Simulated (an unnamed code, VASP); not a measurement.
## Two plane-wave programs on Nb3WC4

```xyz
8
Lattice="5.3455 0.0000 0.0000 0.0000 5.3455 0.0000 0.0000 0.0000 5.3455" Properties=species:S:1:pos:R:3 pbc="T T T"
Nb    0.0000    0.0000    2.6727
Nb    0.0000    2.6727    0.0000
Nb    2.6727    0.0000    0.0000
W     0.0000    0.0000    0.0000
C     1.1626    4.1829    4.1829
C     4.1829    4.1829    1.1626
C     4.1829    1.1626    4.1829
C     1.1626    1.1626    1.1626
```

Change from the starting cell: species swapped into the TaCu3S4 type (P-43m, No. 215).

Alike in both runs: functional PBE; k mesh 3 × 3 × 3; occupations gaussian, width 0.2 eV; no spin polarisation.

The unnamed code relaxed the structure, and its values are those at the end. VASP's run is a single point on that final structure, the one shown.

```csv
,VASP,unnamed code
version,VASP 6.6.1,unnamed code
potentials or method,"VASP PAW PBE potentials, release 64 (Nb_sv, W_sv, C), cutoff 600 eV","scalar-relativistic, plane waves, PAW"
valence electrons in the cell,69,69
```

VASP gave:

- gap on the k mesh at the Fermi level (eV): none
- pressure (GPa): 0.3
- rms of the force components (eV/Å): 0.015

**Question.** Estimate the unnamed code's values.

**Answer.** gap on the k mesh at the Fermi level (eV): none; pressure (GPa): 0.2; rms of the force components (eV/Å): 0.009.

A gap of «none» marks a metal or a gap that the smearing closes. With one functional, cell and mesh, what is left measures potentials, basis and numerics.

The k mesh is coarse, so the values compare programs but aren't converged. Neither program's run includes spin-orbit coupling.

Cost of the runs:

- unnamed code: 17 s of wall time on 1 thread of an Arm Neoverse V2, started by `dft run input.yaml --threads 1 --pin off --max-ram 2560MiB --backend cpu --events-out ev --progress --plain --runs-dir out`.

Each run was timed once on a shared host, so it is rough. The unnamed code's time covers its whole relaxation, of 6 steps. The unnamed code was a development build.
